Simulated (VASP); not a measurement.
# Mn3Sn (P6_3/mmc) in VASP: single point with PBE

Aim: the single point of Mn3Sn with PBE.

All numbers are computed with VASP 6.6.1; they aren't measurements. Logs are shortened: lines on timing, memory, paths and dates and some standing lists are left out, and cuts for length are marked.

## Step 1: The cell of the first run

It takes space group P6_3/mmc (No. 194, hexagonal). Conventional cell: a = 5.467 Å, b = 5.467 Å, c = 4.152 Å, α = 90.00°, β = 90.00°, γ = 120.00°. Within 3.2 Å of Mn (site symmetry mm2) lie 8 Mn at 2.40 to 3.07 Å and 4 Sn at 2.73 to 2.74 Å. Sn (site symmetry -6m2) has 12 Mn at 2.73 to 2.74 Å within 3.6 Å.

## Step 2: Single point, PBE

Contents of POSCAR:

```
Mn3Sn
1.0
    5.4667691250      0.0000000000      0.0000000000
   -2.7333845625      4.7343609389      0.0000000000
    0.0000000000      0.0000000000      4.1522621966
Mn Sn
6 2
Direct
    0.8536650868      0.7073301736      0.2500000000
    0.1463349132      0.8536650868      0.7500000000
    0.2926698264      0.1463349132      0.2500000000
    0.1463349132      0.2926698264      0.7500000000
    0.8536650868      0.1463349132      0.2500000000
    0.7073301736      0.8536650868      0.7500000000
    0.3333333333      0.6666666667      0.2500000000
    0.6666666667      0.3333333333      0.7500000000
```

Contents of INCAR.step1:

```
PREC = Accurate ; ENCUT = 520
EDIFF = 1E-6 ; ISMEAR = 0
SIGMA = 0.05 ; LREAL = F
LASPH = T ; NELM = 80
ALGO = Fast ; ISIF = 2
LWAVE = F ; LCHARG = T
LMAXMIX = 4 ; GGA = PE
NBANDS = 63
```

Contents of KPOINTS.step1:

```
Automatic mesh
0
Gamma
  8 8 8
```

Contents of INCAR.step2:

```
PREC = Accurate ; ENCUT = 520
EDIFF = 1E-6 ; ISMEAR = -5
SIGMA = 0.05 ; LREAL = F
LASPH = T ; NELM = 80
ALGO = Fast ; ISIF = 2
LWAVE = F ; LCHARG = F
LMAXMIX = 4 ; GGA = PE
LORBIT = 10 ; NBANDS = 63
NEDOS = 1001 ; ICHARG = 11
```

Contents of KPOINTS.step2:

```
Automatic mesh
0
Gamma
  12 12 12
```

Potentials or basis: VASP PAW PBE potentials, release 64 (Mn_pv, Sn_d).

Run with:

```console
> cat potpaw_PBE.64/Mn_pv/POTCAR potpaw_PBE.64/Sn_d/POTCAR > POTCAR
> cp INCAR.step1 INCAR
> cp KPOINTS.step1 KPOINTS
> mpirun -np 1 vasp_std > vasp.out
> cp INCAR.step2 INCAR
> cp KPOINTS.step2 KPOINTS
> mpirun -np 1 vasp_std > vasp.out
```

OUTCAR:

```text
PREC = Accurate
   ENCUT = 520
   EDIFF = 1E-6
   ISMEAR = -5
   LREAL = F
   LASPH = T
   NELM = 80
   ISIF = 2
   GGA = PE
   LORBIT = 10
   ICHARG = 11

 ion  position               nearest neighbor table
   1  0.854  0.707  0.250-   3 2.40   5 2.40   2 2.50   6 2.50   2 2.50   6 2.50   8 2.73   8 2.73
                             7 2.74   7 2.74   5 3.07   3 3.07
   2  0.146  0.854  0.750-   6 2.40   4 2.40   1 2.50   1 2.50   3 2.50   3 2.50   7 2.73   7 2.73
                             8 2.74   8 2.74   6 3.07   4 3.07
   3  0.293  0.146  0.250-   5 2.40   1 2.40   4 2.50   4 2.50   2 2.50   2 2.50   8 2.73   8 2.73
                             7 2.74   7 2.74   5 3.07   1 3.07
   4  0.146  0.293  0.750-   2 2.40   6 2.40   5 2.50   3 2.50   3 2.50   5 2.50   7 2.73   7 2.73
                             8 2.74   8 2.74   2 3.07   6 3.07
   5  0.854  0.146  0.250-   3 2.40   1 2.40   4 2.50   4 2.50   6 2.50   6 2.50   8 2.73   8 2.73
                             7 2.74   7 2.74   3 3.07   1 3.07
   6  0.707  0.854  0.750-   2 2.40   4 2.40   1 2.50   1 2.50   5 2.50   5 2.50   7 2.73   7 2.73
                             8 2.74   8 2.74   2 3.07   4 3.07
   7  0.333  0.667  0.250-   2 2.73   2 2.73   6 2.73   6 2.73   4 2.73   4 2.73   1 2.74   3 2.74
                             5 2.74   5 2.74   1 2.74   3 2.74
   8  0.667  0.333  0.750-   5 2.73   5 2.73   3 2.73   3 2.73   1 2.73   1 2.73   4 2.74   6 2.74
                             2 2.74   2 2.74   4 2.74   6 2.74

  LATTYP: Found a hexagonal cell.
 ALAT       =     5.4667691250
 C/A-ratio  =     0.7595459222

  Lattice vectors:

 A1 = (   5.4667691250,   0.0000000000,   0.0000000000)
 A2 = (  -2.7333845625,   4.7343609389,   0.0000000000)
 A3 = (   0.0000000000,   0.0000000000,   4.1522621966)

Analysis of symmetry for initial positions (statically):
=====================================================================
 Subroutine PRICEL returns:
 Original cell was already a primitive cell.

 Routine SETGRP: Setting up the symmetry group for a
 hexagonal supercell.

 Subroutine GETGRP returns: Found 24 space group operations
 (whereof 12 operations were pure point group operations)
 out of a pool of 24 trial point group operations.

The static configuration has the point symmetry D_3d.
 The point group associated with its full space group is D_6h.

Analysis of symmetry for dynamics (positions and initial velocities):
=====================================================================
 Subroutine PRICEL returns:
 Original cell was already a primitive cell.

 Routine SETGRP: Setting up the symmetry group for a
 hexagonal supercell.

 Subroutine GETGRP returns: Found 24 space group operations
 (whereof 12 operations were pure point group operations)
 out of a pool of 24 trial point group operations.

The dynamic configuration has the point symmetry D_3d.
 The point group associated with its full space group is D_6h.

 Subroutine INISYM returns: Found 24 space group operations
 (whereof 12 operations are pure point group operations),
 and found     1 'primitive' translations

----------------------------------------------------------------------------------------

                                     Primitive cell

  volume of cell :     107.4674

  direct lattice vectors                    reciprocal lattice vectors
     5.466769125  0.000000000  0.000000000     0.182923401  0.105610875  0.000000000
    -2.733384562  4.734360939  0.000000000     0.000000000  0.211221749  0.000000000
     0.000000000  0.000000000  4.152262197     0.000000000  0.000000000  0.240832576

  length of vectors
     5.466769125  5.466769125  4.152262197     0.211221749  0.211221749  0.240832576

  position of ions in fractional coordinates (direct lattice)
     0.853665087  0.707330174  0.250000000
     0.146334913  0.853665087  0.750000000
     0.292669826  0.146334913  0.250000000
     0.146334913  0.292669826  0.750000000
     0.853665087  0.146334913  0.250000000
     0.707330174  0.853665087  0.750000000
     0.333333333  0.666666667  0.250000000
     0.666666667  0.333333333  0.750000000

  ion indices of the primitive-cell ions
   primitive index   ion index
                 1           1
                 2           2
                 3           3
                 4           4
                 5           5
                 6           6
                 7           7
                 8           8

----------------------------------------------------------------------------------------

 KPOINTS: Automatic mesh

Automatic generation of k-mesh.
 Grid dimensions read from file:
 generate k-points for:   12   12   12

 Generating k-lattice:

  Cartesian coordinates                     Fractional coordinates (reciprocal lattice)
     0.015243617  0.008800906  0.000000000     0.083333333  0.000000000  0.000000000
     0.000000000  0.017601812  0.000000000     0.000000000  0.083333333  0.000000000
     0.000000000  0.000000000  0.020069381     0.000000000  0.000000000  0.083333333

  Length of vectors
     0.017601812  0.017601812  0.020069381

  Shift w.r.t. Gamma in fractional coordinates (k-lattice)
     0.000000000  0.000000000  0.000000000

 TETIRR: Found   1758 inequivalent tetrahedra from    10368

 Subroutine IBZKPT returns following result:
 ===========================================

 Found    133 irreducible k-points:

 Following reciprocal coordinates:
            Coordinates               Weight
  0.000000  0.000000  0.000000      1.000000
  0.083333  0.000000  0.000000      6.000000
  0.166667 -0.000000  0.000000      6.000000
  0.250000 -0.000000  0.000000      6.000000
  0.333333 -0.000000  0.000000      6.000000
  0.416667 -0.000000  0.000000      6.000000
[... 16 lines left out ...]
  0.250000 -0.000000  0.083333     12.000000
  0.333333 -0.000000  0.083333     12.000000
 [... further k-points ...]
   k-points           NKPTS =    133   k-points in BZ     NKDIM =    133   number of bands    NBANDS=     63
   number of dos      NEDOS =   1001   number of ions     NIONS =      8
   total plane-waves  NPLWV =  56448
   dimension x,y,z NGX =    42 NGY =   42 NGZ =   32
   dimension x,y,z NGXF=    84 NGYF=   84 NGZF=   64
   ions per type =               6   2
   NGX,Y,Z   is equivalent  to a cutoff of  12.77, 12.77, 12.81 a.u.
   NGXF,Y,Z  is equivalent  to a cutoff of  25.54, 25.54, 25.62 a.u.
 SYSTEM =  unknown system
   PREC   = accura    normal or accurate (medium, high low for compatibility)
   ISTART =      0    job   : 0-new  1-cont  2-samecut
   ICHARG =     11    charge: 1-file 2-atom 10-const
   ISPIN  =      1    spin polarized calculation?
   LNONCOLLINEAR =      F non collinear calculations
   LSORBIT =      F    spin-orbit coupling
   LASPH  =      T    aspherical Exc in radial PAW
   ENCUT  =  520.0 eV  38.22 Ry    6.18 a.u.  10.16 10.16  7.72*2*pi/ulx,y,z
   NELM   =     80;   NELMIN=  2; NELMDL=  0     # of ELM steps
   EDIFF  = 0.1E-05   stopping-criterion for ELM
   LREAL  =      F    real-space projection
   EDIFFG = 0.1E-04   stopping-criterion for IOM
   NSW    =      0    number of steps for IOM
   IBRION =     -1    ionic relax: 0-MD 1-quasi-New 2-CG
   NFREE  =      0    steps in history (QN), initial steepest desc. (CG)
   ISIF   =      2    stress and relaxation
   ISYM   =      2    0-nonsym 1-usesym 2-fastsym
   POTIM  = 0.5000    time-step for ionic-motion
   TEBEG  =    0.0;   TEEND  =   0.0 temperature during run
   PSTRESS=    0.0 pullay stress
   NELECT =     106.0000    total number of electrons
   NUPDOWN=      -1.0000    fix difference up-down
   EMIN   =  10.00;   EMAX   =-10.00  energy-range for DOS
   EFERMI =   0.00;   METHOD = LEGACY
   ISMEAR =    -5;   SIGMA  =   0.05  broadening in eV -4-tet -1-fermi 0-gaus
   EFERMI_NEDOS =   21; number of points for ismear=-14 and -15
   IALGO  =     68    algorithm
   IMIX   =      4    mixing-type and parameters
     AMIX     =   0.40;   BMIX     =  1.00
     AMIX_MAG =   1.60;   BMIX_MAG =  1.00
  volume/ion in A,a.u.               =      13.43        90.65
  Fermi-wavevector in a.u.,A,eV,Ry     =   1.629613  3.079522 36.132158  2.655639
  Thomas-Fermi vector in A             =   2.722050
   LORBIT       =     10    0 simple, 1 ext, 2 COOP (PROOUT), +10 PAW based schemes
   GGA     = PE    functional components
   LHFCALC =     F    Hartree Fock is set to
   AEXX    =    0.0000 exact exchange contribution
   IVDW    =     0    specifies the selected vdW correction
   LEPSILON=     F    determine dielectric tensor
   LRPA    =     F    only Hartree local field effects (RPA)
 non-spin polarized calculation
 RMM-DIIS sequential band-by-band and
 Fermi weights with tetrahedron method with Bloechl corrections
  energy-cutoff  :      520.00
  volume of cell :      107.47
 maximum number of plane-waves:      2928
 NGX is ok and might be reduce to    42

 number of electron     105.9999951 magnetization

 Free energy of the ion-electron system (eV)
  ---------------------------------------------------
  ext. energy  EPLUGINS =         0.00000000
  ---------------------------------------------------
  free energy    TOTEN  =       -58.91372840 eV

  energy without entropy =      -58.91372840  energy(sigma->0) =      -58.91372840

 E-fermi :  10.9039     XC(G=0): -13.0409

 val. band max:       10.9291420134   @ k =   0.3333   0.2500   0.1667
 cond. band min:      10.8652479599   @ k =   0.0833   0.0833   0.5000
 fundamental gap:     -0.0638940535
 Fermi energy:        10.9038587614

 k-point     1 :       0.0000    0.0000    0.0000
  band No.  band energies     occupation
      1     -37.4356      2.00000
      2     -37.3869      2.00000
      3     -37.3253      2.00000
      4     -37.2241      2.00000
      5     -37.2241      2.00000
      6     -37.2125      2.00000
[... 55 lines left out ...]
     62      12.4311      0.00000
     63      12.5529      0.00000

 k-point     2 :       0.0833    0.0000    0.0000
  band No.  band energies     occupation
      1     -37.4341      2.00000
      2     -37.3867      2.00000
      3     -37.3239      2.00000
      4     -37.2239      2.00000
      5     -37.2231      2.00000
      6     -37.2128      2.00000
[... 55 lines left out ...]
     62      12.4118      0.00000
     63      12.4157      0.00000

 k-point     3 :       0.1667   -0.0000    0.0000
  band No.  band energies     occupation
      1     -37.4300      2.00000
      2     -37.3861      2.00000
      3     -37.3201      2.00000
      4     -37.2233      2.00000
      5     -37.2203      2.00000
      6     -37.2134      2.00000
[... 1375 lines left out ...]
     62      12.3047      0.00000
     63      12.3716      0.00000

 k-point    24 :       0.3333   -0.0000    0.0833
  band No.  band energies     occupation
      1     -37.4180      2.00000
      2     -37.3848      2.00000
      3     -37.3026      2.00000
      4     -37.2550      2.00000
      5     -37.2489      2.00000
      6     -37.2124      2.00000
[... 55 lines left out ...]
     62      12.2905      0.00000
     63      12.3846      0.00000

 [... further k-points ...]

------------------------ aborting loop because EDIFF is reached ----------------------------------------

  FORCE on cell =-STRESS in cart. coord.  units (eV):
  Direction    XX          YY          ZZ          XY          YZ          ZX
  --------------------------------------------------------------------------------------
  -------------------------------------------------------------------------------------
  Total       -0.1128637     -0.1128637     -0.4532570     -0.0000000     -0.0000000      0.0000000
  in kB       -1.6826277     -1.6826277     -6.7573788     -0.0000000     -0.0000000      0.0000000
  external PRESSURE =      -3.3742114 kB  Pullay stress =       0.0000000 kB

 VOLUME and BASIS-vectors are now :
 -----------------------------------------------------------------------------
  energy-cutoff  :      520.00
  volume of cell :      107.47
      direct lattice vectors                 reciprocal lattice vectors
     5.466769125  0.000000000  0.000000000     0.182923401  0.105610875  0.000000000
    -2.733384562  4.734360939  0.000000000     0.000000000  0.211221749  0.000000000
     0.000000000  0.000000000  4.152262197     0.000000000  0.000000000  0.240832576

 POSITION                                       TOTAL-FORCE (eV/Angst)
 -----------------------------------------------------------------------------------
      2.73338      3.34876      1.03807        -0.000000     -0.001676     -0.000000
     -1.53342      4.04156      3.11420         0.001451     -0.000838     -0.000000
      1.19997      0.69280      1.03807         0.001451      0.000838      0.000000
      0.00000      1.38560      3.11420        -0.000000      0.001676      0.000000
      4.26680      0.69280      1.03807        -0.001451      0.000838      0.000000
      1.53342      4.04156      3.11420        -0.001451     -0.000838     -0.000000
     -0.00000      3.15624      1.03807        -0.000000      0.000000      0.000000
      2.73338      1.57812      3.11420        -0.000000     -0.000000      0.000000
 -----------------------------------------------------------------------------------
    total drift:                               -0.000000      0.000000      0.000000

  FREE ENERGIE OF THE ION-ELECTRON SYSTEM (eV)
  ---------------------------------------------------
  free  energy   TOTEN  =       -58.9137284041 eV

  energy  without entropy=      -58.9137284041  energy(sigma->0) =      -58.91372840

 total charge

# of ion       s       p       d       tot
------------------------------------------
    1        0.359   6.314   5.204  11.877
    2        0.359   6.314   5.204  11.877
    3        0.359   6.314   5.204  11.877
    4        0.359   6.314   5.204  11.877
    5        0.359   6.314   5.204  11.877
    6        0.359   6.314   5.204  11.877
    7        1.080   1.413  10.090  12.582
    8        1.080   1.413  10.090  12.582
--------------------------------------------------
tot          4.316  40.708  51.404  96.428
```

Wall time 12 min (1 thread of Intel Xeon 6975P-C (Granite Rapids), shared host); peak memory 0.69 GiB.

What came out:

```
Valence electrons inside the program's atomic spheres : Mn 11.88; Sn 12.58
```

Caveat: spin-orbit coupling is left out, which moves the levels of the heavy elements; the run has no spin polarisation.
